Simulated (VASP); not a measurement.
# Zn2O (I4/mmm) in VASP: single point with PBE

Aim: the single point of Zn2O with PBE.

Program: VASP 6.6.1. These are calculated values, not measurements. Logs are shortened: lines on timing, memory, paths and dates and some standing lists are left out, and cuts for length are marked.

## (1) The cell of the first run

It takes space group I4/mmm (No. 139, tetragonal). Conventional cell: a = 4.017 Å, b = 4.017 Å, c = 6.721 Å, α = 90.00°, β = 90.00°, γ = 90.00°. Zn (site symmetry mmm) has 2 O at 2.01 Å within 2.7 Å. O (site symmetry 4/mmm) has 4 Zn at 2.01 Å within 2.7 Å.

The cell was generated, and may not be a known phase.

## (2) Single point, PBE

Contents of INCAR:

```
PREC = Accurate
ENCUT = 600
EDIFF = 1E-6
ISMEAR = 0
SIGMA = 0.2
LREAL = F
LASPH = T
NELM = 120
ALGO = Normal
ISIF = 2
LWAVE = F
LCHARG = F
GGA = PE
NBANDS = 22
GGA_COMPAT = F
```

Contents of KPOINTS:

```
Automatic mesh
0
Gamma
  7 7 7
```

Contents of POSCAR:

```
Zn2O
1.0
   -2.0083371146      2.0083371146      3.3606215241
    2.0083371146     -2.0083371146      3.3606215241
    2.0083371146      2.0083371146     -3.3606215241
Zn O
2 1
Direct
    0.5000000000      0.0000000000      0.5000000000
    0.0000000000      0.5000000000      0.5000000000
    0.0000000000      0.0000000000      0.0000000000
```

Potentials or basis: VASP PAW PBE potentials, release 64 (Zn, O).

The run is started by

```console
> cat potpaw_PBE.64/Zn/POTCAR potpaw_PBE.64/O/POTCAR > POTCAR
> mpirun -np 1 vasp_std > vasp.out
```

OUTCAR:

```text
PREC = Accurate
   ENCUT = 600
   EDIFF = 1E-6
   ISMEAR = 0
   LREAL = F
   LASPH = T
   NELM = 120
   ISIF = 2
   GGA = PE

 ion  position               nearest neighbor table
   1  0.500  0.000  0.500-   3 2.01   3 2.01   2 2.84   2 2.84   2 2.84   2 2.84
   2  0.000  0.500  0.500-   3 2.01   3 2.01   1 2.84   1 2.84   1 2.84   1 2.84
   3  0.000  0.000  0.000-   1 2.01   2 2.01   2 2.01   1 2.01

  LATTYP: Found a body centered tetragonal cell.
 ALAT       =     4.0166742292
 C/A-ratio  =     1.6733353677

  Lattice vectors:

 A1 = (  -2.0083371146,   2.0083371146,   3.3606215241)
 A2 = (   2.0083371146,  -2.0083371146,   3.3606215241)
 A3 = (   2.0083371146,   2.0083371146,  -3.3606215241)

Analysis of symmetry for initial positions (statically):
=====================================================================
 Subroutine PRICEL returns:
 Original cell was already a primitive cell.

 Routine SETGRP: Setting up the symmetry group for a
 body centered tetragonal supercell.

 Subroutine GETGRP returns: Found 16 space group operations
 (whereof 16 operations were pure point group operations)
 out of a pool of 16 trial point group operations.

The static configuration has the point symmetry D_4h.

Analysis of symmetry for dynamics (positions and initial velocities):
=====================================================================
 Subroutine PRICEL returns:
 Original cell was already a primitive cell.

 Routine SETGRP: Setting up the symmetry group for a
 body centered tetragonal supercell.

 Subroutine GETGRP returns: Found 16 space group operations
 (whereof 16 operations were pure point group operations)
 out of a pool of 16 trial point group operations.

The dynamic configuration has the point symmetry D_4h.

 Subroutine INISYM returns: Found 16 space group operations
 (whereof 16 operations are pure point group operations),
 and found     1 'primitive' translations

----------------------------------------------------------------------------------------

                                     Primitive cell

  volume of cell :      54.2192

  direct lattice vectors                    reciprocal lattice vectors
    -2.008337115  2.008337115  3.360621524     0.000000000  0.248962187  0.148782002
[... 82 lines left out ...]
   ISPIN  =      1    spin polarized calculation?
   LNONCOLLINEAR =      F non collinear calculations
   LSORBIT =      F    spin-orbit coupling
   LASPH  =      T    aspherical Exc in radial PAW
   ENCUT  =  600.0 eV  44.10 Ry    6.64 a.u.   8.79  8.79  8.79*2*pi/ulx,y,z
   NELM   =    120;   NELMIN=  2; NELMDL= -5     # of ELM steps
   EDIFF  = 0.1E-05   stopping-criterion for ELM
   LREAL  =      F    real-space projection
   EDIFFG = 0.1E-04   stopping-criterion for IOM
   NSW    =      0    number of steps for IOM
   IBRION =     -1    ionic relax: 0-MD 1-quasi-New 2-CG
   NFREE  =      0    steps in history (QN), initial steepest desc. (CG)
   ISIF   =      2    stress and relaxation
   ISYM   =      2    0-nonsym 1-usesym 2-fastsym
   POTIM  = 0.5000    time-step for ionic-motion
   TEBEG  =    0.0;   TEEND  =   0.0 temperature during run
   PSTRESS=    0.0 pullay stress
   NELECT =      30.0000    total number of electrons
   NUPDOWN=      -1.0000    fix difference up-down
   EMIN   =  10.00;   EMAX   =-10.00  energy-range for DOS
   EFERMI =   0.00;   METHOD = LEGACY
   ISMEAR =     0;   SIGMA  =   0.20  broadening in eV -4-tet -1-fermi 0-gaus
   EFERMI_NEDOS =   21; number of points for ismear=-14 and -15
   IALGO  =     38    algorithm
   IMIX   =      4    mixing-type and parameters
     AMIX     =   0.40;   BMIX     =  1.00
     AMIX_MAG =   1.60;   BMIX_MAG =  1.00
  volume/ion in A,a.u.               =      18.07       121.96
  Fermi-wavevector in a.u.,A,eV,Ry     =   1.343995  2.539782 24.576509  1.806322
  Thomas-Fermi vector in A             =   2.472024
   LORBIT       =      0    0 simple, 1 ext, 2 COOP (PROOUT), +10 PAW based schemes
   GGA     = PE    functional components
   LHFCALC =     F    Hartree Fock is set to
   AEXX    =    0.0000 exact exchange contribution
   IVDW    =     0    specifies the selected vdW correction
   LEPSILON=     F    determine dielectric tensor
   LRPA    =     F    only Hartree local field effects (RPA)
 non-spin polarized calculation
 Gauss-broadening in eV      SIGMA  =   0.20
  energy-cutoff  :      600.00
  volume of cell :       54.22
 maximum number of plane-waves:      1825
   NGX = 17   NGY = 17   NGZ = 17

 number of electron      29.9999994 magnetization

 Free energy of the ion-electron system (eV)
  ---------------------------------------------------
  ext. energy  EPLUGINS =         0.00000000
  ---------------------------------------------------
  free energy    TOTEN  =        -7.91344681 eV

  energy without entropy =       -7.91136486  energy(sigma->0) =       -7.91240584

 E-fermi :   1.6511     XC(G=0):  -9.4948

 val. band max:        1.3913884398   @ k =  -0.4286  -0.4286   0.1429
 cond. band min:       1.9536216036   @ k =  -0.2857   0.4286   0.1429
 fundamental gap:      0.5622331639
 Fermi energy:         1.6511297884

 k-point     1 :       0.0000    0.0000    0.0000
  band No.  band energies     occupation
      1     -18.2829      2.00000
      2      -6.2771      2.00000
      3      -6.2290      2.00000
      4      -6.0204      2.00000
      5      -6.0204      2.00000
      6      -5.9228      2.00000
[... 589 lines left out ...]
     21      10.5763      0.00000
     22      12.2080      0.00000

 [... further k-points ...]

------------------------ aborting loop because EDIFF is reached ----------------------------------------

  FORCE on cell =-STRESS in cart. coord.  units (eV):
  Direction    XX          YY          ZZ          XY          YZ          ZX
  --------------------------------------------------------------------------------------
  -------------------------------------------------------------------------------------
  Total        0.2289640      0.2289640      0.1103764      0.0000000     -0.0000000      0.0000000
  in kB        6.7658900      6.7658900      3.2616238      0.0000000     -0.0000000      0.0000000
  external PRESSURE =       5.5978012 kB  Pullay stress =       0.0000000 kB

 VOLUME and BASIS-vectors are now :
 -----------------------------------------------------------------------------
  energy-cutoff  :      600.00
  volume of cell :       54.22
      direct lattice vectors                 reciprocal lattice vectors
    -2.008337115  2.008337115  3.360621524     0.000000000  0.248962187  0.148782002
     2.008337115 -2.008337115  3.360621524     0.248962187  0.000000000  0.148782002
     2.008337115  2.008337115 -3.360621524     0.248962187  0.248962187  0.000000000

 POSITION                                       TOTAL-FORCE (eV/Angst)
 -----------------------------------------------------------------------------------
      0.00000      2.00834      0.00000         0.000000      0.000000     -0.000000
      2.00834      0.00000      0.00000        -0.000000     -0.000000      0.000000
      0.00000      0.00000      0.00000        -0.000000      0.000000      0.000000
 -----------------------------------------------------------------------------------
    total drift:                                0.000000      0.000000     -0.000000

  FREE ENERGIE OF THE ION-ELECTRON SYSTEM (eV)
  ---------------------------------------------------
  free  energy   TOTEN  =        -7.9134468110 eV

  energy  without entropy=       -7.9113648603  energy(sigma->0) =       -7.91240584
```

OSZICAR:

```text
N       E                     dE             d eps       ncg     rms          rms(c)
DAV:   1     0.193705121723E+03    0.19371E+03   -0.15902E+04  1760   0.200E+03
DAV:   2     0.882846528120E+01   -0.18488E+03   -0.17155E+03  1820   0.367E+02
DAV:   3    -0.974084790946E+01   -0.18569E+02   -0.18229E+02  2060   0.112E+02
DAV:   4    -0.100634680666E+02   -0.32262E+00   -0.32208E+00  1898   0.153E+01
DAV:   5    -0.100646637087E+02   -0.11956E-02   -0.11956E-02  2102   0.930E-01    0.104E+01
DAV:   6    -0.803536140340E+01    0.20293E+01   -0.73499E+00  2720   0.497E+01    0.620E+00
DAV:   7    -0.794888040384E+01    0.86481E-01   -0.16342E+00  1898   0.129E+01    0.364E+00
DAV:   8    -0.793664983278E+01    0.12231E-01   -0.50799E-01  1940   0.504E+00    0.120E+00
DAV:   9    -0.791271896703E+01    0.23931E-01   -0.67741E-02  2398   0.301E+00    0.306E-01
DAV:  10    -0.791348084959E+01   -0.76188E-03   -0.12337E-02  1886   0.786E-01    0.124E-01
DAV:  11    -0.791345266613E+01    0.28183E-04   -0.28772E-04  2136   0.185E-01    0.378E-02
DAV:  12    -0.791344687421E+01    0.57919E-05   -0.96623E-05  2076   0.102E-01    0.768E-03
DAV:  13    -0.791344853064E+01   -0.16564E-05   -0.13443E-05  2364   0.474E-02    0.113E-02
DAV:  14    -0.791344681227E+01    0.17184E-05   -0.76138E-06  2262   0.277E-02    0.127E-03
DAV:  15    -0.791344681104E+01    0.12287E-08   -0.64328E-07   964   0.730E-03
   1 F= -.79134468E+01 E0= -.79124058E+01  d E =-.208195E-02
```

stdout:

```text
POSCAR found type information on POSCAR ZnO
 POSCAR found :  2 types and       3 ions
 scaLAPACK will be used
 LDA part: xc-table for (Slater+PW92), standard interpolation
 POSCAR, INCAR and KPOINTS ok, starting setup
 FFT: planning ... GRIDC
 FFT: planning ... GRID_SOFT
 FFT: planning ... GRID
 WAVECAR not read
 entering main loop
```

Run time: 43 s. Hardware: 1 thread of Intel Xeon 8481C, shared host; peak memory 0.23 GiB.

Results:

```yaml
Free_energy: -7.9134 eV
Pressure: 0.6 GPa
Band_gap_on_the_k_mesh: 0.56 eV (least direct gap 0.66 eV)
```

Stress tensor (GPa, compression positive):
```
0.68 0.00 0.00
0.00 0.68 0.00
0.00 0.00 0.33
```

Levels at points of the mesh, in eV from the valence-band top:
| k point | band 12 | band 13 | band 14 | band 15 | band 16 | band 17 | band 18 | band 19 |
| --- | --- | --- | --- | --- | --- | --- | --- | --- |
| (0.00, 0.00, 0.00) | -5.64 | -5.64 | -4.15 | -3.83 | 3.91 | 4.96 | 6.41 | 6.41 |
